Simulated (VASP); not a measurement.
A run of VASP 6.6.1 is set up as follows.

File INCAR:

```
PREC = Accurate
ENCUT = 520
EDIFF = 1E-6
ISMEAR = -1
SIGMA = 0.01
LREAL = Auto
LASPH = True
NELM = 100
ALGO = Normal
ISIF = 2
LWAVE = False
LCHARG = True
GGA = PE
LELF = True
LVHAR = True
NBANDS = 250
LUSENCCL = False
```

Contents of KPOINTS:

```
Automatic mesh
0
Gamma
  2 2 2
```

File POSCAR:

```
K26AgCl27
1.0
    0.0000000000      9.4394100000      9.4394100000
    9.4394100000      0.0000000000      9.4394100000
    9.4394100000      9.4394100000      0.0000000000
Ag K Cl
1 26 27
Direct
    0.0000000000      0.0000000000      0.0000000000
    0.0000000000      0.0000000000      0.3305748353
    0.0000000000      0.0000000000      0.6694251647
    0.0000000000      0.3305748353      0.0000000000
    0.0003420008      0.3332193331      0.3332193331
    0.0000000000      0.3305748353      0.6694251647
    0.0000000000      0.6694251647      0.0000000000
    0.0000000000      0.6694251647      0.3305748353
   -0.0003420008      0.6667806669      0.6667806669
    0.3305748353      0.0000000000      0.0000000000
    0.3332193331      0.0003420008      0.3332193331
    0.3305748353      0.0000000000      0.6694251647
    0.3332193331      0.3332193331      0.0003420008
    0.3332193331      0.3332193331      0.3332193331
    0.3312939756      0.3312939756      0.6687060244
    0.3305748353      0.6694251647      0.0000000000
    0.3312939756      0.6687060244      0.3312939756
    0.3312939756      0.6687060244      0.6687060244
    0.6694251647      0.0000000000      0.0000000000
    0.6694251647      0.0000000000      0.3305748353
    0.6667806669     -0.0003420008      0.6667806669
    0.6694251647      0.3305748353      0.0000000000
    0.6687060244      0.3312939756      0.3312939756
    0.6687060244      0.3312939756      0.6687060244
    0.6667806669      0.6667806669     -0.0003420008
    0.6687060244      0.6687060244      0.3312939756
    0.6667806669      0.6667806669      0.6667806669
    0.1667566530      0.1667566530      0.1667566530
    0.1667566530      0.1667566530      0.4997300411
    0.1562313841      0.1562313841      0.8437686159
    0.1667566530      0.4997300411      0.1667566530
    0.1663502344      0.5000000000      0.5000000000
    0.1663502344      0.5000000000      0.8336497656
    0.1562313841      0.8437686159      0.1562313841
    0.1663502344      0.8336497656      0.5000000000
    0.1562313841      0.8437686159      0.8437686159
    0.4997300411      0.1667566530      0.1667566530
    0.5000000000      0.1663502344      0.5000000000
    0.5000000000      0.1663502344      0.8336497656
    0.5000000000      0.5000000000      0.1663502344
    0.5000000000      0.5000000000      0.5000000000
    0.5000000000      0.5000000000      0.8336497656
    0.5000000000      0.8336497656      0.1663502344
    0.5000000000      0.8336497656      0.5000000000
    0.5002699589      0.8332433470      0.8332433470
    0.8437686159      0.1562313841      0.1562313841
    0.8336497656      0.1663502344      0.5000000000
    0.8437686159      0.1562313841      0.8437686159
    0.8336497656      0.5000000000      0.1663502344
    0.8336497656      0.5000000000      0.5000000000
    0.8332433470      0.5002699589      0.8332433470
    0.8437686159      0.8437686159      0.1562313841
    0.8332433470      0.8332433470      0.5002699589
    0.8332433470      0.8332433470      0.8332433470
```

Potentials or basis: VASP PAW PBE potentials, release 64 (Ag, K_sv, Cl).

The run is started by

```console
$ cat potpaw_PBE.64/Ag/POTCAR potpaw_PBE.64/K_sv/POTCAR potpaw_PBE.64/Cl/POTCAR > POTCAR
$ mpirun -np 1 vasp_std > vasp.out
```

(1) What does it give for the band gap on the k mesh?

(2) Predict the largest force.

(3) Predict the pressure.

Answers

(1) 3.82 eV.

(2) 0.011 eV/Å.

(3) 0.5 GPa.

The PBE single point behind this (54 atoms in its input) took 4.5 min on one NVIDIA H100 GPU, with one MPI rank of Intel Xeon Platinum 8481C (Sapphire Rapids). The host and GPU were shared with other jobs, which can slow a run.
